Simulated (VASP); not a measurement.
A run of VASP 6.6.1:

POSCAR

```
CsI
1.0
    3.6077900426      3.6077900426      0.0000000000
   -3.6077900426      3.6077900426      0.0000000000
    0.0000000000      3.6077900426      3.6077900426
Cs I
1 1
Direct
    0.0000000000      0.0000000000      0.0000000000
    0.5000000000      0.5000000000      0.0000000000
```

The input INCAR.step1:

```
SYSTEM = CsI
PREC = Accurate ; ENCUT = 550
ISMEAR = 0 ; SIGMA = 0.01
LREAL = .FALSE. ; LASPH = .TRUE.
NELM = 120 ; NBANDS = 15
GGA = PE ; ALGO = Normal
EDIFF = 1E-5 ; LWAVE = .TRUE.
LCHARG = .FALSE. ; GGA_COMPAT = .FALSE.
```

INCAR.step2

```
SYSTEM = CsI
PREC = Accurate ; ENCUT = 550
EDIFF = 1E-6 ; ISMEAR = 0
SIGMA = 0.01 ; LREAL = .FALSE.
LASPH = .TRUE. ; NELM = 120
ALGO = Normal ; ISIF = 2
LWAVE = .FALSE. ; LCHARG = .FALSE.
METAGGA = R2SCAN ; LMIXTAU = .TRUE.
NBANDS = 15 ; ISTART = 1
GGA_COMPAT = .FALSE.
```

Contents of KPOINTS:

```
Automatic mesh
0
G
  6 6 6
  0 0 0
```

Potentials or basis: VASP PAW PBE potentials, release 64 (Cs_sv, I).

Run with:

```sh
$ cat potpaw_PBE.64/Cs_sv/POTCAR potpaw_PBE.64/I/POTCAR > POTCAR
$ cp INCAR.step1 INCAR
$ mpirun -np 1 vasp_std > vasp.out
$ cp INCAR.step2 INCAR
$ mpirun -np 1 vasp_std > vasp.out
```

Hardware: 1 thread of Intel Xeon 8259CL, with other jobs on the host.

Q: Estimate the wall time of this run.

A: Run time: 3.3 min on 1 thread of Intel Xeon 8259CL, with other jobs on the host, peak memory 0.27 GiB. Counts: k points 16.
